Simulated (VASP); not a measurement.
BiCl3O:

```
Bi Cl O
1.0
     4.83874    0.00000    0.00000
     0.00000    4.83874    0.00000
     0.00000    0.00000    4.83874
Bi Cl O
1 3 1
Direct
  0.50000 0.50000 0.50000
  0.00000 0.50000 0.50000
  0.50000 0.00000 0.50000
  0.50000 0.50000 0.00000
  0.00000 0.00000 0.00000
```

The cell was generated, and may not be a known phase.

| Quantity | Value |
| --- | --- |
| Program | VASP 6.6.1 |
| Task | relaxation of cell and atoms |
| Functional | PBE |
| Potentials or basis | VASP PAW PBE potentials, release 64 (Bi_d, Cl, O) |
| Cutoff | 600 eV |
| k mesh | 4 × 4 × 4 |
| Occupations | gaussian, width 0.1 eV |
| Spin | no spin polarisation |

At the start: pressure 19.9 GPa; volume 22.66 Å³/atom.

Where does the relaxation end?

Over 4 steps the energy falls by 396.7 meV/atom and the volume is 31.38 Å³/atom (+38.5 %); space group Pm-3m (No. 221, to 0.1 Å) before and after.

Step by step:
| step | energy change (eV) | largest force (eV/Å) | pressure (GPa) | volume (Å³) |
| --- | --- | --- | --- | --- |
| 1 | 0.0000 | 0.0000 | 19.87 | 113.29 |
| 2 | -1.9380 | 0.0000 | -1.57 | 165.89 |
| 3 | -1.9815 | 0.0000 | 0.37 | 154.96 |
| 4 | -1.9836 | 0.0000 | -0.01 | 156.92 |

Final structure:
```
Bi Cl O
1.0
     5.39373    0.00000    0.00000
     0.00000    5.39373    0.00000
     0.00000    0.00000    5.39373
Bi Cl O
1 3 1
Direct
  0.50000 0.50000 0.50000
  0.00000 0.50000 0.50000
  0.50000 0.00000 0.50000
  0.50000 0.50000 0.00000
  0.00000 0.00000 0.00000
```

Caveat: the volume moved by over 15 % at a fixed basis, so the end points are rough.

Time and hardware: the PBE cell relaxation behind this (5 atoms in its input) took 2.9 min on one MPI rank of virtual AMD Turin. The command was `mpirun -np 1 vasp_std > vasp.out`. The host was shared with other jobs.
